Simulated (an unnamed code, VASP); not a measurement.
**Two plane-wave programs on GaSb**

```xyz
2
Lattice="-1.6339 2.5028 2.7808 1.6339 -2.5028 2.7808 1.6339 2.5028 -2.7808" Properties=species:S:1:pos:R:3 pbc="T T T"
Ga    0.0000    0.0000    0.0000
Sb    0.0000    0.0000    2.7808
```

Change from the starting cell: volume 22.743 Å^3 an atom, stretch along a over the lengths across it, relative to the relaxed cell 1.0549.

Alike in both runs: task single point; functional PBE; k mesh 18 × 18 × 18; occupations gaussian, width 0.15 eV; no spin polarisation.

|  | VASP | unnamed code |
| --- | --- | --- |
| version | VASP 6.6.1 | unnamed code |
| potentials or method | VASP PAW PBE potentials, release 64 (Ga_d, Sb) | scalar-relativistic, plane waves, PAW |
| plane-wave cutoff (eV) | 520 | 420 |
| valence electrons in the cell | 18 | 28 |

|  | VASP | unnamed code | unnamed code less VASP |
| --- | --- | --- | --- |
| gap on the k mesh at the Fermi level (eV) | none | none | - |
| pressure (GPa) | 3.5 | 3.5 | -0.03 |
| traceless stress, the component that is largest in VASP (GPa) | 2.58 | 2.53 | -0.050 |

A gap of «none» marks a metal or a gap that the smearing closes. VASP's potentials hold 18 valence electrons a cell and the unnamed code's 28, so a difference there can come from the potentials and not from the codes.

Spin-orbit coupling is off throughout.

How long it took:

|  | VASP | unnamed code |
| --- | --- | --- |
| wall time | not given | 16 s |
| run on | 1 core | 2 threads |
| processor | AMD EPYC 7R13 | Intel Xeon Platinum 8488C (Sapphire Rapids) |
| launch command | `mpirun -np 1 vasp_std > vasp.out` | `dft run input.yaml --threads 2 --pin off --max-ram 4096MiB --backend cpu --events-out ev --progress --plain --runs-dir out` |

Each run was timed once on a shared host, so it is rough. A run may also have computed things that aren't shown. The unnamed code was a development build.
